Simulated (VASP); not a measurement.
# ScCu (R-3m) in VASP: further runs

The runs below take ScCu through single point, with LDA.

Everything below comes from runs of VASP 6.6.1. Logs are shortened: lines on timing, memory, paths and dates and some standing lists are left out, and cuts for length are marked.

### Step 1. The cell of the first run

It takes space group R-3m (No. 166, trigonal). The conventional cell has a = 4.651 Å, b = 4.651 Å, c = 5.527 Å, α = 90.00°, β = 90.00°, γ = 120.00°. Within 3.6 Å of Sc (site symmetry -3m) lie 8 Cu at 2.76 to 2.84 Å and 6 Sc at 3.26 Å. Within 3.6 Å of Cu (site symmetry -3m) lie 8 Sc at 2.76 to 2.84 Å and 6 Cu at 3.26 Å.

### Step 2. Single point, LDA (equal xy, yz and zx shear strains of -2 %)

The input, INCAR:

```
PREC = Accurate ; ENCUT = 520
EDIFF = 1E-6 ; ISMEAR = -1
SIGMA = 0.05 ; LREAL = F
LASPH = T ; NELM = 60
ALGO = Normal ; ISIF = 2
LWAVE = F ; LCHARG = F
NBANDS = 18
```

The input, KPOINTS:

```
Automatic mesh
0
Gamma
  11 11 11
```

The input, POSCAR:

```
ScCu
1.0
    3.2560000000     -0.0325600000     -0.0325600000
   -0.0325600000      3.2560000000     -0.0325600000
   -0.0325600000     -0.0325600000      3.2560000000
Sc Cu
1 1
Direct
    0.5000000000      0.5000000000      0.5000000000
    0.0000000000      0.0000000000      0.0000000000
```

Potentials or basis: VASP PAW LDA potentials, release 64 (Sc_sv, Cu).

The run is started by

```
cat potpaw_LDA.64/Sc_sv/POTCAR potpaw_LDA.64/Cu/POTCAR > POTCAR
mpirun -np 1 vasp_std > vasp.out
```

OUTCAR:

```text
PREC = Accurate
   ENCUT = 520
   EDIFF = 1E-6
   ISMEAR = -1
   LREAL = F
   LASPH = T
   NELM = 60
   ISIF = 2

 ion  position               nearest neighbor table
   1  0.500  0.500  0.500-   2 2.76   2 2.76   2 2.84   2 2.84   2 2.84   2 2.84   2 2.84   2 2.84

   2  0.000  0.000  0.000-   1 2.76   1 2.76   1 2.84   1 2.84   1 2.84   1 2.84   1 2.84   1 2.84

  LATTYP: Found a trigonal (rhomboedric) cell.
 ALAT       =     3.2563255837
 COS(alpha) =    -0.0198960208

  Lattice vectors:

 A1 = (   3.2560000000,  -0.0325600000,  -0.0325600000)
 A2 = (  -0.0325600000,   3.2560000000,  -0.0325600000)
 A3 = (  -0.0325600000,  -0.0325600000,   3.2560000000)

Analysis of symmetry for initial positions (statically):
=====================================================================
 Subroutine PRICEL returns:
 Original cell was already a primitive cell.

 Routine SETGRP: Setting up the symmetry group for a
 trigonal (rhombohedral) supercell.

 Subroutine GETGRP returns: Found 12 space group operations
 (whereof 12 operations were pure point group operations)
 out of a pool of 12 trial point group operations.

The static configuration has the point symmetry D_3d.

Analysis of symmetry for dynamics (positions and initial velocities):
=====================================================================
 Subroutine PRICEL returns:
 Original cell was already a primitive cell.

 Routine SETGRP: Setting up the symmetry group for a
 trigonal (rhombohedral) supercell.

 Subroutine GETGRP returns: Found 12 space group operations
 (whereof 12 operations were pure point group operations)
 out of a pool of 12 trial point group operations.

The dynamic configuration has the point symmetry D_3d.

 Subroutine INISYM returns: Found 12 space group operations
 (whereof 12 operations are pure point group operations),
 and found     1 'primitive' translations

----------------------------------------------------------------------------------------

                                     Primitive cell

  volume of cell :      34.5082

  direct lattice vectors                    reciprocal lattice vectors
     3.256000000 -0.032560000 -0.032560000     0.307187365  0.003102903  0.003102903
    -0.032560000  3.256000000 -0.032560000     0.003102903  0.307187365  0.003102903
[... 79 lines left out ...]
   ISPIN  =      1    spin polarized calculation?
   LNONCOLLINEAR =      F non collinear calculations
   LSORBIT =      F    spin-orbit coupling
   LASPH  =      T    aspherical Exc in radial PAW
   ENCUT  =  520.0 eV  38.22 Ry    6.18 a.u.   6.05  6.05  6.05*2*pi/ulx,y,z
   NELM   =     60;   NELMIN=  2; NELMDL= -5     # of ELM steps
   EDIFF  = 0.1E-05   stopping-criterion for ELM
   LREAL  =      F    real-space projection
   EDIFFG = 0.1E-04   stopping-criterion for IOM
   NSW    =      0    number of steps for IOM
   IBRION =     -1    ionic relax: 0-MD 1-quasi-New 2-CG
   NFREE  =      0    steps in history (QN), initial steepest desc. (CG)
   ISIF   =      2    stress and relaxation
   ISYM   =      2    0-nonsym 1-usesym 2-fastsym
   POTIM  = 0.5000    time-step for ionic-motion
   TEBEG  =    0.0;   TEEND  =   0.0 temperature during run
   PSTRESS=    0.0 pullay stress
   NELECT =      22.0000    total number of electrons
   NUPDOWN=      -1.0000    fix difference up-down
   EMIN   =  10.00;   EMAX   =-10.00  energy-range for DOS
   EFERMI =   0.00;   METHOD = LEGACY
   ISMEAR =    -1;   SIGMA  =   0.05  broadening in eV -4-tet -1-fermi 0-gaus
   EFERMI_NEDOS =   21; number of points for ismear=-14 and -15
   IALGO  =     38    algorithm
   IMIX   =      4    mixing-type and parameters
     AMIX     =   0.40;   BMIX     =  1.00
     AMIX_MAG =   1.60;   BMIX_MAG =  1.00
  volume/ion in A,a.u.               =      17.25       116.44
  Fermi-wavevector in a.u.,A,eV,Ry     =   1.408992  2.662608 27.011064  1.985257
  Thomas-Fermi vector in A             =   2.531093
   LORBIT       =      0    0 simple, 1 ext, 2 COOP (PROOUT), +10 PAW based schemes
   GGA     = CA    functional components
   LHFCALC =     F    Hartree Fock is set to
   AEXX    =    0.0000 exact exchange contribution
   IVDW    =     0    specifies the selected vdW correction
   LEPSILON=     F    determine dielectric tensor
   LRPA    =     F    only Hartree local field effects (RPA)
 non-spin polarized calculation
  energy-cutoff  :      520.00
  volume of cell :       34.51
 maximum number of plane-waves:       947
   NGX = 13   NGY = 13   NGZ = 13

 number of electron      21.9999976 magnetization

 Free energy of the ion-electron system (eV)
  ---------------------------------------------------
  ext. energy  EPLUGINS =         0.00000000
  ---------------------------------------------------
  free energy    TOTEN  =       -11.90081651 eV

  energy without entropy =      -11.88654595  energy(sigma->0) =      -11.89368123

 E-fermi :   5.2699     XC(G=0): -11.4308

 val. band max:        5.2672997939   @ k =  -0.3636   0.3636   0.1818
 cond. band min:       5.2738562736   @ k =  -0.2727   0.0909   0.0909
 fundamental gap:      0.0065564796
 Fermi energy:         5.2699126149

 k-point     1 :       0.0000    0.0000    0.0000
  band No.  band energies     occupation
      1     -43.8240      2.00000
      2     -22.6851      2.00000
      3     -22.6789      2.00000
      4     -22.6789      2.00000
      5      -1.7690      2.00000
      6       1.4047      2.00000
[... 481 lines left out ...]
      5      -0.7685      2.00000
      6       1.5788      2.00000
[... 10 lines left out ...]
     17      11.8435      0.00000
     18      14.0998      0.00000

 [... further k-points ...]

------------------------ aborting loop because EDIFF is reached ----------------------------------------

  FORCE on cell =-STRESS in cart. coord.  units (eV):
  Direction    XX          YY          ZZ          XY          YZ          ZX
  --------------------------------------------------------------------------------------
  -------------------------------------------------------------------------------------
  Total       -1.4842849     -1.4842849     -1.4842849      0.1840574      0.1840574      0.1840574
  in kB      -68.9137433    -68.9137433    -68.9137433      8.5455871      8.5455871      8.5455871
  external PRESSURE =     -68.9137433 kB  Pullay stress =       0.0000000 kB

 VOLUME and BASIS-vectors are now :
 -----------------------------------------------------------------------------
  energy-cutoff  :      520.00
  volume of cell :       34.51
      direct lattice vectors                 reciprocal lattice vectors
     3.256000000 -0.032560000 -0.032560000     0.307187365  0.003102903  0.003102903
    -0.032560000  3.256000000 -0.032560000     0.003102903  0.307187365  0.003102903
    -0.032560000 -0.032560000  3.256000000     0.003102903  0.003102903  0.307187365

 POSITION                                       TOTAL-FORCE (eV/Angst)
 -----------------------------------------------------------------------------------
      1.59544      1.59544      1.59544         0.000000     -0.000000     -0.000000
      0.00000      0.00000      0.00000        -0.000000      0.000000      0.000000
 -----------------------------------------------------------------------------------
    total drift:                                0.000000      0.000000     -0.000000

  FREE ENERGIE OF THE ION-ELECTRON SYSTEM (eV)
  ---------------------------------------------------
  free  energy   TOTEN  =       -11.9008165051 eV

  energy  without entropy=      -11.8865459549  energy(sigma->0) =      -11.89368123
```

OSZICAR:

```text
N       E                     dE             d eps       ncg     rms          rms(c)
DAV:   1     0.210821624129E+03    0.21082E+03   -0.11049E+04  5456   0.167E+03
DAV:   2    -0.474727730765E+01   -0.21557E+03   -0.21021E+03  5288   0.404E+02
DAV:   3    -0.138565656002E+02   -0.91093E+01   -0.89163E+01  7408   0.118E+02
DAV:   4    -0.139847592837E+02   -0.12819E+00   -0.12780E+00  7640   0.130E+01
DAV:   5    -0.139866049482E+02   -0.18457E-02   -0.18454E-02  7348   0.134E+00    0.119E+01
DAV:   6    -0.134500115799E+02    0.53659E+00   -0.20926E+01  5360   0.998E+01    0.733E+00
DAV:   7    -0.119561144613E+02    0.14939E+01   -0.58740E+00  7294   0.474E+01    0.147E+00
DAV:   8    -0.119160378544E+02    0.40077E-01   -0.18866E-01  7778   0.406E+00    0.930E-01
DAV:   9    -0.119069962046E+02    0.90416E-02   -0.92400E-02  7850   0.668E+00    0.540E-01
DAV:  10    -0.119008575168E+02    0.61387E-02   -0.27119E-02  7552   0.342E+00    0.728E-02
DAV:  11    -0.119008135491E+02    0.43968E-04   -0.55106E-04  8576   0.398E-01    0.169E-02
DAV:  12    -0.119008164057E+02   -0.28566E-05   -0.23997E-05  8674   0.566E-02    0.390E-03
DAV:  13    -0.119008165051E+02   -0.99438E-07   -0.10060E-06  3168   0.186E-02
   1 F= -.11900817E+02 E0= -.11893681E+02  d E =-.142706E-01
```

stdout:

```text
POSCAR found type information on POSCAR ScCu
 POSCAR found :  2 types and       2 ions
 scaLAPACK will be used
 LDA part: xc-table for (Slater(with rela. corr.)+CA(PZ))
 , standard interpolation
 POSCAR, INCAR and KPOINTS ok, starting setup
 FFT: planning ... GRIDC
 FFT: planning ... GRID_SOFT
 FFT: planning ... GRID
 WAVECAR not read
 entering main loop
```

Run time: 44 s. Hardware: 1 thread of Oxide Virtual Turin-like, shared host; peak memory 0.17 GiB.

Results:

| Item | Value |
| --- | --- |
| Free energy | -11.9008 eV |
| Pressure | -6.9 GPa |
| Band gap on the k mesh | zero (bands 11 and 12 overlap by 1.87 eV) |

Stress tensor (GPa, compression positive):
```
-6.89  0.85  0.85
 0.85 -6.89  0.85
 0.85  0.85 -6.89
```

Levels at points of the mesh, in eV from the Fermi level:
| k point | band 9 | band 10 | band 11 | band 12 | band 13 | band 14 |
| --- | --- | --- | --- | --- | --- | --- |
| (0.00, 0.00, 0.00) | -3.02 | -3.02 | 0.48 | 0.48 | 3.12 | 3.12 |

Caveat: the cell differs from its parent crystal (equal xy, yz and zx shear strains of -2 %); the cell stands under tension.

### Step 3. Single point, LDA (equal xy, yz and zx shear strains of -1 %)

The input, INCAR:

```
SYSTEM = ScCu
ALGO = Normal ; EDIFF = 1E-6
ENCUT = 520 ; GGA = CA
ISIF = 2 ; ISMEAR = -1
LASPH = .True. ; LCHARG = .False.
LREAL = .False. ; LWAVE = .False.
NBANDS = 18 ; NELM = 100
PREC = Accurate ; SIGMA = 0.05
```

The input, KPOINTS:

```
k-points
0
Gamma
  11 11 11
  0 0 0
```

The input, POSCAR:

```
ScCu
1.0
    3.2560000000     -0.0162800000     -0.0162800000
   -0.0162800000      3.2560000000     -0.0162800000
   -0.0162800000     -0.0162800000      3.2560000000
Sc Cu
1 1
Direct
    0.5000000000      0.5000000000      0.5000000000
    0.0000000000      0.0000000000      0.0000000000
```

Potentials or basis: VASP PAW LDA potentials, release 64 (Sc_sv, Cu).

The run is started by

```
cat potpaw_LDA.64/Sc_sv/POTCAR potpaw_LDA.64/Cu/POTCAR > POTCAR
mpirun -np 1 vasp_std > vasp.out
```

It took 53 s on 1 thread of Oxide Virtual Turin-like, shared host; peak memory 0.17 GiB.

It converged, with:

```yaml
Free_energy: -11.9046 eV
Pressure: -6.9 GPa
Band_gap_on_the_k_mesh: zero (bands 11 and 12 overlap by 1.84 eV)
```

Stress tensor (GPa, compression positive):
```
-6.94  0.41  0.41
 0.41 -6.94  0.41
 0.41  0.41 -6.94
```

Levels at points of the mesh, in eV from the Fermi level:
| k point | band 9 | band 10 | band 11 | band 12 | band 13 | band 14 |
| --- | --- | --- | --- | --- | --- | --- |
| (0.00, 0.00, 0.00) | -3.03 | -3.03 | 0.48 | 0.48 | 3.12 | 3.12 |

Caveat: the cell differs from its parent crystal (equal xy, yz and zx shear strains of -1 %); the cell stands under tension.

### Step 4. Single point, LDA (equal xy, yz and zx shear strains of +1 %)

The input, INCAR:

```
PREC = Accurate
ENCUT = 520
EDIFF = 1E-6
ISMEAR = -1
SIGMA = 0.05
LREAL = False
LASPH = True
NELM = 80
ALGO = Normal
ISIF = 2
LWAVE = False
LCHARG = True
GGA = CA
LELF = True
LVHAR = True
NBANDS = 18
```

The input, KPOINTS:

```
Automatic mesh
0
Gamma
  11 11 11
```

The input, POSCAR:

```
ScCu
1.0
    3.2560000000      0.0162800000      0.0162800000
    0.0162800000      3.2560000000      0.0162800000
    0.0162800000      0.0162800000      3.2560000000
Sc Cu
1 1
Direct
    0.5000000000      0.5000000000      0.5000000000
    0.0000000000      0.0000000000      0.0000000000
```

The run is started by

```
cat potpaw_LDA.64/Sc_sv/POTCAR potpaw_LDA.64/Cu/POTCAR > POTCAR
mpirun -np 1 vasp_std > vasp.out
```

Run time: 60 s. Hardware: 1 thread of Oxide Virtual Turin-like, shared host; peak memory 0.17 GiB.

It converged, with:

```yaml
Free_energy: -11.9046 eV
Pressure: -6.9 GPa
Band_gap_on_the_k_mesh: zero (bands 11 and 12 overlap by 1.84 eV)
```

Stress tensor (GPa, compression positive):
```
-6.95 -0.38 -0.38
-0.38 -6.95 -0.38
-0.38 -0.38 -6.95
```

Levels at points of the mesh, in eV from the Fermi level:
```
           k point  band 8  band 9  band 10  band 11  band 12  band 13  band 14  band 15
(0.00, 0.00, 0.00)   -3.05   -3.05    -3.01     0.48     0.48     3.12     3.13     3.13
```

Caveat: the cell differs from its parent crystal (equal xy, yz and zx shear strains of +1 %); the cell stands under tension.

### Step 5. Summary

| cell | gap on the mesh (eV) | pressure (GPa) |
| --- | --- | --- |
| a = 3.256 Å, angles 91.1°, 2 atoms | none | -6.9 |
| a = 3.256 Å, angles 90.6°, 2 atoms | none | -6.9 |
| a = 3.256 Å, angles 89.4°, 2 atoms | none | -6.9 |

Alike in all rows: task single point; level LDA; potentials or basis VASP PAW LDA potentials, release 64 (Sc_sv, Cu); no spin polarisation; k mesh 11 × 11 × 11; cutoff (eV) 520; smearing fermi-dirac 0.05 eV.

Caveats: the cell stands under tension.

Total energies depend on the potentials used, so only differences within one code and one set of settings carry meaning.
